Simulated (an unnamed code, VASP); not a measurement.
# Si7AsO16: VASP beside the unnamed code

```
As Si O
1.0
     0.00000    4.98200    6.96300
     4.98200    0.00000    6.96300
     4.98200    4.98200    0.00000
As Si O
1 7 16
Direct
  0.00000 0.00000 0.29897
  0.50000 0.50000 0.79897
  0.42397 0.82603 0.37500
  0.92397 0.32603 0.87500
  0.25000 0.25000 0.45103
  0.75000 0.75000 0.95103
  0.07603 0.67397 0.12500
  0.57603 0.17397 0.62500
  0.02085 0.15727 0.08261
  0.52085 0.65728 0.58261
  0.38575 0.04238 0.35414
  0.88575 0.54239 0.85415
  0.40727 0.27086 0.48925
  0.90728 0.77085 0.98925
  0.29239 0.63575 0.96772
  0.79239 0.13575 0.46773
  0.11425 0.45761 0.28227
  0.61425 0.95761 0.78228
  0.09273 0.22914 0.66739
  0.59272 0.72915 0.16739
  0.20761 0.86425 0.39586
  0.70761 0.36425 0.89585
  0.47914 0.34273 0.76075
  0.97915 0.84272 0.26075
```

Alike in both runs: task electric field gradients; functional PBE; k mesh 3 × 3 × 3; occupations fermi-dirac, width 0.01 eV; collinear spin.

|  | VASP | unnamed code |
| --- | --- | --- |
| version | VASP 6.6.1 | unnamed code |
| potentials or method | VASP PAW PBE potentials, release 64 (As, Si, O) | plane-wave PAW, scalar-relativistic |
| plane-wave cutoff (eV) | 520 | 420 |
| valence electrons in the cell | 129 | 139 |

VASP gave:

- pressure (GPa): 14.7
- traceless stress, the component that is largest in VASP (GPa): 0.84
- rms of the force components (eV/Å): 1.359
- net moment per atom (μB): 0.00
- size of Vzz on the site where it differs most (V/Å²): 86.4

Problem. Which values does the unnamed code return?

Solution. Pressure (GPa): 14.0; traceless stress, the component that is largest in VASP (GPa): 0.83; rms of the force components (eV/Å): 1.221; net moment per atom (μB): 0.00; size of Vzz on the site where it differs most (V/Å²): 90.8.

Atom by atom the forces differ by 0.152 eV/Å (rms over components). With one functional, cell and mesh, what is left measures potentials, basis and numerics. VASP's potentials hold 129 valence electrons a cell and the unnamed code's 139, so a difference there can come from the potentials and not from the codes. The unnamed code's warnings: seeded moment not kept.

How long it took:

|  | VASP | unnamed code |
| --- | --- | --- |
| wall time | not given | 183 s |
| run on | 4 cores (one MPI rank each) | 1 thread |
| processor | Intel Xeon Platinum 8375C (Ice Lake) | Arm Neoverse V2 |
| launch command | `mpirun -np 4 vasp_std > vasp.out` | `dft run input.yaml --threads 1 --pin off --max-ram 3072MiB --backend cpu --events-out ev --progress --plain --runs-dir out` |

Each time is that of a single run on a host shared with other jobs, which can slow it. A run may also have computed things that aren't shown. The unnamed code was a development build.
